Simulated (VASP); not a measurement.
Wanted: the native input for a VASP 6.6.1 run.

- Task: single point
- Functional: PBE
- Potentials or basis: VASP PAW PBE potentials, release 64 (Co, Ti_sv)
- Cutoff: 520 eV
- k mesh: 9 × 9 × 9
- Occupations: gaussian, width 0.016 eV
- Spin: collinear spin, ferromagnetic start
- Starting moments: [2.0, 1.0] μB
- Dipole correction: no
- Further INCAR settings: ALGO = Normal; EDIFF = 1e-07; NBANDS = 22

The structure of TiCo lies in POSCAR:

```
TiCo
1.0
    2.9861109900      0.0000000000      0.0000000000
    0.0000000000      2.9861109900      0.0000000000
    0.0000000000      0.0000000000      2.9861109900
Co Ti
1 1
Direct
    0.5000000000      0.5000000000      0.5000000000
    0.0000000000      0.0000000000      0.0000000000
```

The input as run:

INCAR

```
PREC = Accurate ; ENCUT = 520
EDIFF = 1E-7 ; ISMEAR = 0
SIGMA = 0.016 ; LREAL = False
LASPH = True ; NELM = 150
ALGO = Normal ; ISIF = 2
LWAVE = False ; LCHARG = True
ISPIN = 2 ; MAGMOM = 2 1
LORBIT = 11 ; LMAXMIX = 4
GGA = PE ; LELF = True
LVHAR = True ; NBANDS = 22
```

KPOINTS

```
regular mesh
0
Gamma
  9 9 9
```

Potentials or basis: VASP PAW PBE potentials, release 64 (Co, Ti_sv).

Command:

```console
$ cat potpaw_PBE.64/Co/POTCAR potpaw_PBE.64/Ti_sv/POTCAR > POTCAR
$ mpirun -np 1 vasp_std > vasp.out
```

Results of the run:

| Property | Result |
| --- | --- |
| Pressure | -0.9 GPa |
| Net moment | 0.84 μB per cell |
| Site moments | Co +0.92; Ti -0.03 μB |
| Valence electrons inside the program's atomic spheres | Co 8.29; Ti 10.29 |

Run time: 28 s on 1 thread of Intel(R) Xeon(R) Platinum 8488C (Sapphire Rapids), on a shared host, peak memory 0.16 GiB.
